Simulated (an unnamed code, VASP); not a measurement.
**TiO2 in VASP and in the unnamed code**

```
Ti O
1.0
     0.00000    2.39683    2.39683
     2.39683    0.00000    2.39683
     2.39683    2.39683    0.00000
Ti O
1 2
Direct
  0.00000 0.00000 0.00000
  0.25000 0.25000 0.25000
  0.75000 0.75000 0.75000
```

Alike in both runs: task single point; functional HSE06; k mesh 6 × 6 × 6; no spin polarisation.

|  | VASP | unnamed code |
| --- | --- | --- |
| version | VASP 6.6.1 | unnamed code |
| potentials or method | VASP PAW PBE potentials, release 64 (Ti_sv, O) | plane waves, PAW |
| plane-wave cutoff (eV) | 520 | 420 |
| occupations | gaussian, width 0.01 eV | fixed |
| valence electrons in the cell | 24 | 24 |

The unnamed code gave:

```
gap on the k mesh at the Fermi level (eV) : 2.63
pressure (GPa)                            : -3.9
```

Problem. Which values does VASP return?

Solution. gap on the k mesh at the Fermi level (eV): 2.60; pressure (GPa): -2.9.

The unnamed code's warnings: stress exchange threshold loose, stress scf threshold loose.

Time and hardware:

|  | VASP | unnamed code |
| --- | --- | --- |
| wall time | not given | 17 s |
| run on | 2 cores (one MPI rank each) | 4 threads |
| processor | Intel Xeon 6975P-C (Granite Rapids) | Arm Neoverse V2 |
| launch command | `mpirun -np 2 vasp_std > vasp.out` | `dft run input.yaml --threads 4 --pin off --max-ram 4608MiB --backend cpu --events-out ev --progress --plain --runs-dir out` |

Each run was timed once on a shared host, so it is rough. A time includes anything else that the run computed. The unnamed code was a development build. These times show the scale of the cost.
